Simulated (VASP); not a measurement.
# EuMn (Pm-3m) in VASP: notebook

The runs below take EuMn through single point, with PBEsol.

Program: VASP 6.6.1. These are calculated values, not measurements. Logs are shortened: lines on timing, memory, paths and dates and some standing lists are left out, and cuts for length are marked.

## 1. The cell of the first run

Symmetry: Pm-3m, No. 221, cubic system. Conventional cell: a = 3.471 Å, b = 3.471 Å, c = 3.471 Å, α = 90.00°, β = 90.00°, γ = 90.00°. Eu (site symmetry m-3m) has 8 Mn at 3.01 Å and 6 Eu at 3.47 Å within 4.0 Å. Within 4.0 Å of Mn (site symmetry m-3m) lie 8 Eu at 3.01 Å and 6 Mn at 3.47 Å.

## 2. Single point, PBEsol, collinear spin, ferrimagnetic start (volume scaled by 0.960)

INCAR

```
SYSTEM = EuMn
PREC = Accurate
ENCUT = 520
EDIFF = 1E-7
ISMEAR = 0
SIGMA = 0.05
LREAL = .False.
LASPH = .True.
NELM = 150
ALGO = Normal
ISIF = 2
LWAVE = .False.
LCHARG = .False.
ISPIN = 2
MAGMOM = 7.38 -3.85
LORBIT = 11
LMAXMIX = 6
GGA = PS
NBANDS = 26
```

KPOINTS

```
Automatic mesh
0
Gamma
  8 8 8
  0 0 0
```

POSCAR

```
EuMn
1.0
    3.4710923278      0.0000000000      0.0000000000
    0.0000000000      3.4710923278      0.0000000000
    0.0000000000      0.0000000000      3.4710923278
Eu Mn
1 1
Direct
    0.0000000000      0.0000000000      0.0000000000
    0.5000000000      0.5000000000      0.5000000000
```

Potentials or basis: VASP PAW PBE potentials, release 64 (Eu, Mn_pv).

Command:

```
cat potpaw_PBE.64/Eu/POTCAR potpaw_PBE.64/Mn_pv/POTCAR > POTCAR
mpirun -np 1 vasp_std > vasp.out
```

OUTCAR:

```text
SYSTEM = EuMn
   PREC = Accurate
   ENCUT = 520
   EDIFF = 1E-7
   ISMEAR = 0
   LREAL = .False.
   LASPH = .True.
   NELM = 150
   ISIF = 2
   ISPIN = 2
   LORBIT = 11
   GGA = PS

 ion  position               nearest neighbor table
   1  0.000  0.000  0.000-   2 3.01   2 3.01   2 3.01   2 3.01   2 3.01   2 3.01   2 3.01   2 3.01

   2  0.500  0.500  0.500-   1 3.01   1 3.01   1 3.01   1 3.01   1 3.01   1 3.01   1 3.01   1 3.01

  LATTYP: Found a simple cubic cell.
 ALAT       =     3.4710923278

  Lattice vectors:

 A1 = (   3.4710923278,   0.0000000000,   0.0000000000)
 A2 = (   0.0000000000,   3.4710923278,   0.0000000000)
 A3 = (   0.0000000000,   0.0000000000,   3.4710923278)

Analysis of symmetry for initial positions (statically):
=====================================================================
 Subroutine PRICEL returns:
 Original cell was already a primitive cell.

 Routine SETGRP: Setting up the symmetry group for a
 simple cubic supercell.

 Subroutine GETGRP returns: Found 48 space group operations
 (whereof 48 operations were pure point group operations)
 out of a pool of 48 trial point group operations.

The static configuration has the point symmetry O_h .

Analysis of symmetry for dynamics (positions and initial velocities):
=====================================================================
 Subroutine PRICEL returns:
 Original cell was already a primitive cell.

 Routine SETGRP: Setting up the symmetry group for a
 simple cubic supercell.

 Subroutine GETGRP returns: Found 48 space group operations
 (whereof 48 operations were pure point group operations)
 out of a pool of 48 trial point group operations.

The dynamic configuration has the point symmetry O_h .

Analysis of structural, dynamic, and magnetic symmetry:
=====================================================================
 Subroutine PRICEL returns:
 Original cell was already a primitive cell.

 Routine SETGRP: Setting up the symmetry group for a
 simple cubic supercell.

 Subroutine GETGRP returns: Found 48 space group operations
 (whereof 48 operations were pure point group operations)
 out of a pool of 48 trial point group operations.

The overall configuration has the point symmetry O_h .

 Subroutine INISYM returns: Found 48 space group operations
 (whereof 48 operations are pure point group operations),
 and found     1 'primitive' translations

----------------------------------------------------------------------------------------

                                     Primitive cell

  volume of cell :      41.8214

  direct lattice vectors                    reciprocal lattice vectors
     3.471092328  0.000000000  0.000000000     0.288093748  0.000000000  0.000000000
     0.000000000  3.471092328  0.000000000     0.000000000  0.288093748  0.000000000
     0.000000000  0.000000000  3.471092328     0.000000000  0.000000000  0.288093748

  length of vectors
     3.471092328  3.471092328  3.471092328     0.288093748  0.288093748  0.288093748

  position of ions in fractional coordinates (direct lattice)
     0.000000000  0.000000000  0.000000000
     0.500000000  0.500000000  0.500000000

  ion indices of the primitive-cell ions
   primitive index   ion index
                 1           1
                 2           2

----------------------------------------------------------------------------------------

 KPOINTS: Automatic mesh

Automatic generation of k-mesh.
 Grid dimensions read from file:
 generate k-points for:    8    8    8

 Generating k-lattice:

  Cartesian coordinates                     Fractional coordinates (reciprocal lattice)
     0.036011719  0.000000000  0.000000000     0.125000000  0.000000000  0.000000000
     0.000000000  0.036011719  0.000000000     0.000000000  0.125000000  0.000000000
     0.000000000  0.000000000  0.036011719     0.000000000  0.000000000  0.125000000

  Length of vectors
     0.036011719  0.036011719  0.036011719

  Shift w.r.t. Gamma in fractional coordinates (k-lattice)
     0.000000000  0.000000000  0.000000000

 Subroutine IBZKPT returns following result:
 ===========================================

 Found     35 irreducible k-points:

 Following reciprocal coordinates:
            Coordinates               Weight
  0.000000  0.000000  0.000000      1.000000
  0.125000  0.000000  0.000000      6.000000
  0.250000  0.000000  0.000000      6.000000
  0.375000  0.000000  0.000000      6.000000
  0.500000  0.000000  0.000000      3.000000
  0.125000  0.125000  0.000000     12.000000
[... 16 lines left out ...]
  0.375000  0.375000  0.125000     24.000000
  0.500000  0.375000  0.125000     24.000000
 [... further k-points ...]
   k-points           NKPTS =     35   k-points in BZ     NKDIM =     35   number of bands    NBANDS=     26
   number of dos      NEDOS =    301   number of ions     NIONS =      2
   total plane-waves  NPLWV =  21952
   dimension x,y,z NGX =    28 NGY =   28 NGZ =   28
   dimension x,y,z NGXF=    56 NGYF=   56 NGZF=   56
   ions per type =               1   1
   NGX,Y,Z   is equivalent  to a cutoff of  13.41, 13.41, 13.41 a.u.
   NGXF,Y,Z  is equivalent  to a cutoff of  26.82, 26.82, 26.82 a.u.
 SYSTEM =  EuMn
   PREC   = accura    normal or accurate (medium, high low for compatibility)
   ISTART =      0    job   : 0-new  1-cont  2-samecut
   ICHARG =      2    charge: 1-file 2-atom 10-const
   ISPIN  =      2    spin polarized calculation?
   LNONCOLLINEAR =      F non collinear calculations
   LSORBIT =      F    spin-orbit coupling
   LASPH  =      T    aspherical Exc in radial PAW
   ENCUT  =  520.0 eV  38.22 Ry    6.18 a.u.   6.45  6.45  6.45*2*pi/ulx,y,z
   NELM   =    150;   NELMIN=  2; NELMDL= -5     # of ELM steps
   EDIFF  = 0.1E-06   stopping-criterion for ELM
   LREAL  =      F    real-space projection
   EDIFFG = 0.1E-05   stopping-criterion for IOM
   NSW    =      0    number of steps for IOM
   IBRION =     -1    ionic relax: 0-MD 1-quasi-New 2-CG
   NFREE  =      0    steps in history (QN), initial steepest desc. (CG)
   ISIF   =      2    stress and relaxation
   ISYM   =      2    0-nonsym 1-usesym 2-fastsym
   POTIM  = 0.5000    time-step for ionic-motion
   TEBEG  =    0.0;   TEEND  =   0.0 temperature during run
   PSTRESS=    0.0 pullay stress
   NELECT =      30.0000    total number of electrons
   NUPDOWN=      -1.0000    fix difference up-down
   EMIN   =  10.00;   EMAX   =-10.00  energy-range for DOS
   EFERMI =   0.00;   METHOD = LEGACY
   ISMEAR =     0;   SIGMA  =   0.05  broadening in eV -4-tet -1-fermi 0-gaus
   EFERMI_NEDOS =   21; number of points for ismear=-14 and -15
   IALGO  =     38    algorithm
   IMIX   =      4    mixing-type and parameters
     AMIX     =   0.40;   BMIX     =  1.00
     AMIX_MAG =   1.60;   BMIX_MAG =  1.00
  volume/ion in A,a.u.               =      20.91       141.11
  Fermi-wavevector in a.u.,A,eV,Ry     =   1.465489  2.769372 29.220642  2.147657
  Thomas-Fermi vector in A             =   2.581339
   LORBIT       =     11    0 simple, 1 ext, 2 COOP (PROOUT), +10 PAW based schemes
   GGA     = PS    functional components
   LHFCALC =     F    Hartree Fock is set to
   AEXX    =    0.0000 exact exchange contribution
   IVDW    =     0    specifies the selected vdW correction
   LEPSILON=     F    determine dielectric tensor
   LRPA    =     F    only Hartree local field effects (RPA)
 spin polarized calculation
 Gauss-broadening in eV      SIGMA  =   0.05
  energy-cutoff  :      520.00
  volume of cell :       41.82
 maximum number of plane-waves:      1141
 NGX is ok and might be reduce to    28
   NGX = 13   NGY = 13   NGZ = 13

 number of electron      29.9999989 magnetization       3.5833276

 Free energy of the ion-electron system (eV)
  ---------------------------------------------------
  ext. energy  EPLUGINS =         0.00000000
  ---------------------------------------------------
  free energy    TOTEN  =       -20.62773407 eV

  energy without entropy =      -20.62596199  energy(sigma->0) =      -20.62684803

 E-fermi :   4.9213     XC(G=0): -11.4347

 val. band max:        4.8481402774   @ k =   0.5000   0.3750   0.1250
 cond. band min:       4.9229348097   @ k =   0.5000   0.3750   0.0000
 fundamental gap:      0.0747945323
 Fermi energy:         4.9213132470

 spin component 1

 k-point     1 :       0.0000    0.0000    0.0000
  band No.  band energies     occupation
      1     -40.9395      1.00000
      2     -40.9395      1.00000
      3     -40.9395      1.00000
      4     -36.2166      1.00000
      5     -14.6378      1.00000
      6     -14.6378      1.00000
[... 18 lines left out ...]
     25      11.5125      0.00000
     26      12.8300      0.00000
[... 644 lines left out ...]
      4     -36.1167      1.00000
      5     -15.2832      1.00000
      6     -15.1673      1.00000
[... 18 lines left out ...]
     25      10.7744      0.00000
     26      12.9242      0.00000

 [... further k-points ...]

 spin component 2

 k-point     1 :       0.0000    0.0000    0.0000
  band No.  band energies     occupation
      1     -44.4761      1.00000
      2     -44.4761      1.00000
      3     -44.4761      1.00000
      4     -33.2127      1.00000
      5     -12.3583      1.00000
      6     -12.3583      1.00000
[... 18 lines left out ...]
     25      12.4190      0.00000
     26      13.0911      0.00000
[... 644 lines left out ...]
      4     -33.0913      1.00000
      5     -13.1164      1.00000
      6     -12.9781      1.00000
[... 18 lines left out ...]
     25      11.0565      0.00000
     26      14.3757      0.00000

 [... further k-points ...]

------------------------ aborting loop because EDIFF is reached ----------------------------------------

  FORCE on cell =-STRESS in cart. coord.  units (eV):
  Direction    XX          YY          ZZ          XY          YZ          ZX
  --------------------------------------------------------------------------------------
  -------------------------------------------------------------------------------------
  Total        0.4857962      0.4857962      0.4857962     -0.0000000     -0.0000000      0.0000000
  in kB       18.6108500     18.6108500     18.6108500     -0.0000000     -0.0000000      0.0000000
  external PRESSURE =      18.6108500 kB  Pullay stress =       0.0000000 kB

 VOLUME and BASIS-vectors are now :
 -----------------------------------------------------------------------------
  energy-cutoff  :      520.00
  volume of cell :       41.82
      direct lattice vectors                 reciprocal lattice vectors
     3.471092328  0.000000000  0.000000000     0.288093748  0.000000000  0.000000000
     0.000000000  3.471092328  0.000000000     0.000000000  0.288093748  0.000000000
     0.000000000  0.000000000  3.471092328     0.000000000  0.000000000  0.288093748

 POSITION                                       TOTAL-FORCE (eV/Angst)
 -----------------------------------------------------------------------------------
      0.00000      0.00000      0.00000         0.000000      0.000000      0.000000
      1.73555      1.73555      1.73555         0.000000      0.000000      0.000000
 -----------------------------------------------------------------------------------
    total drift:                                0.000000      0.000000      0.000000

  FREE ENERGIE OF THE ION-ELECTRON SYSTEM (eV)
  ---------------------------------------------------
  free  energy   TOTEN  =       -20.6277340664 eV

  energy  without entropy=      -20.6259619890  energy(sigma->0) =      -20.62684803

 total charge

# of ion       s       p       d       f       tot
--------------------------------------------------
    1        2.090   5.662   0.620   6.446  14.819
    2        0.406   6.140   5.017   0.000  11.563
--------------------------------------------------
tot          2.496  11.802   5.638   6.446  26.382

 magnetization (x)

# of ion       s       p       d       f       tot
--------------------------------------------------
    1        0.017  -0.092   0.244   6.397   6.566
    2       -0.053   0.027  -3.368   0.000  -3.395
--------------------------------------------------
tot         -0.036  -0.065  -3.125   6.397   3.171
```

Wall time 2.1 min (1 thread of Intel Xeon Platinum 8259CL at 2.50GHz (Skylake/Cascade Lake), shared host); peak memory 0.22 GiB.

Results:

```yaml
Free_energy: -20.6277 eV
Pressure: 1.9 GPa
Net_moment: 3.58 μB per cell
Site_moments: Eu +6.57; Mn -3.40 μB
Valence_electrons_inside_the_program's_atomic_spheres: Eu 14.82; Mn 11.56
```

Levels at points of the mesh, in eV from the Fermi level:
Spin up:
```csv
k point,band 13,band 14,band 15,band 16,band 17,band 18,band 19,band 20,band 21,band 22
"(0.00, 0.00, 0.00)",-0.58,-0.56,-0.56,-0.56,-0.50,0.92,0.92,0.92,2.85,2.85
"(0.50, 0.00, 0.00)",-0.68,-0.67,-0.42,-0.42,0.49,0.50,1.17,1.17,1.51,1.98
"(0.50, 0.50, 0.00)",-0.56,-0.56,-0.41,-0.41,-0.15,-0.15,1.65,1.74,2.11,2.11
"(0.50, 0.50, 0.50)",-0.59,-0.59,-0.44,-0.44,-0.44,0.48,0.48,0.48,1.68,1.68
```
Spin down:
| k point | band 9 | band 10 | band 11 | band 12 | band 13 | band 14 | band 15 | band 16 | band 17 | band 18 |
| --- | --- | --- | --- | --- | --- | --- | --- | --- | --- | --- |
| (0.00, 0.00, 0.00) | -3.19 | -3.19 | -2.03 | -2.03 | -2.03 | 2.30 | 2.30 | 3.87 | 3.87 | 3.87 |
| (0.50, 0.00, 0.00) | -2.48 | -2.09 | -2.09 | -2.05 | -1.95 | -0.45 | 1.73 | 3.10 | 3.10 | 3.89 |
| (0.50, 0.50, 0.00) | -3.08 | -2.51 | -2.51 | -1.47 | -0.72 | 1.95 | 1.95 | 2.86 | 3.86 | 3.95 |
| (0.50, 0.50, 0.50) | -2.21 | -2.21 | -1.45 | -1.45 | -0.98 | -0.98 | -0.98 | 2.09 | 4.04 | 4.04 |

Caveat: the PAW data sets were made with another functional, which shifts forces and pressure a little; spin-orbit coupling is left out, which moves the levels of the heavy elements; without U or exact exchange the f levels are misplaced, which can close gaps and shift moments and volumes.

## 3. Single point, PBEsol, collinear spin, ferrimagnetic start (volume scaled by 0.980)

INCAR

```
PREC = Accurate
ENCUT = 520
EDIFF = 1E-6
ISMEAR = 0
SIGMA = 0.05
LREAL = False
LASPH = True
NELM = 150
ALGO = Normal
ISIF = 2
LWAVE = False
LCHARG = False
ISPIN = 2
MAGMOM = 7.4 -3.89
LORBIT = 11
LMAXMIX = 6
GGA = PS
NBANDS = 26
```

KPOINTS

```
Automatic mesh
0
Gamma
  8 8 8
```

POSCAR

```
EuMn
1.0
    3.4950316521      0.0000000000      0.0000000000
    0.0000000000      3.4950316521      0.0000000000
    0.0000000000      0.0000000000      3.4950316521
Eu Mn
1 1
Direct
    0.0000000000      0.0000000000      0.0000000000
    0.5000000000      0.5000000000      0.5000000000
```

Potentials or basis: VASP PAW PBE potentials, release 64 (Eu, Mn_pv).

Command:

```
cat potpaw_PBE.64/Eu/POTCAR potpaw_PBE.64/Mn_pv/POTCAR > POTCAR
mpirun -np 1 vasp_std > vasp.out
```

Run time: 2.1 min. Hardware: 1 thread of Intel Xeon Platinum 8259CL at 2.50GHz (Skylake/Cascade Lake), shared host; peak memory 0.23 GiB.

It converged, with:

| Item | Value |
| --- | --- |
| Free energy | -20.6356 eV |
| Pressure | 0.9 GPa |
| Net moment | 3.57 μB per cell |
| Site moments | Eu +6.57; Mn -3.43 μB |
| Valence electrons inside the program's atomic spheres | Eu 14.80; Mn 11.55 |

Levels at points of the mesh, in eV from the Fermi level:
Spin up:
```csv
k point,band 15,band 16,band 17,band 18,band 19,band 20
"(0.00, 0.00, 0.00)",-0.56,-0.56,-0.50,0.92,0.92,0.92
"(0.50, 0.00, 0.00)",-0.42,-0.42,0.48,0.52,1.15,1.15
"(0.50, 0.50, 0.00)",-0.41,-0.41,-0.13,-0.13,1.62,1.70
"(0.50, 0.50, 0.50)",-0.44,-0.44,-0.44,0.46,0.46,0.46
```
Spin down:
| k point | band 10 | band 11 | band 12 | band 13 | band 14 | band 15 | band 16 | band 17 |
| --- | --- | --- | --- | --- | --- | --- | --- | --- |
| (0.00, 0.00, 0.00) | -3.18 | -2.08 | -2.08 | -2.08 | 2.26 | 2.26 | 3.87 | 3.87 |
| (0.50, 0.00, 0.00) | -2.13 | -2.13 | -2.06 | -1.99 | -0.54 | 1.74 | 3.07 | 3.07 |
| (0.50, 0.50, 0.00) | -2.53 | -2.53 | -1.53 | -0.78 | 1.87 | 1.87 | 2.79 | 3.87 |
| (0.50, 0.50, 0.50) | -2.26 | -1.51 | -1.51 | -0.95 | -0.95 | -0.95 | 2.03 | 4.04 |

Caveat: the PAW data sets were made with another functional, which shifts forces and pressure a little; spin-orbit coupling is left out, which moves the levels of the heavy elements; without U or exact exchange the f levels are misplaced, which can close gaps and shift moments and volumes. The state reached can hang on the start; a lower one may exist.
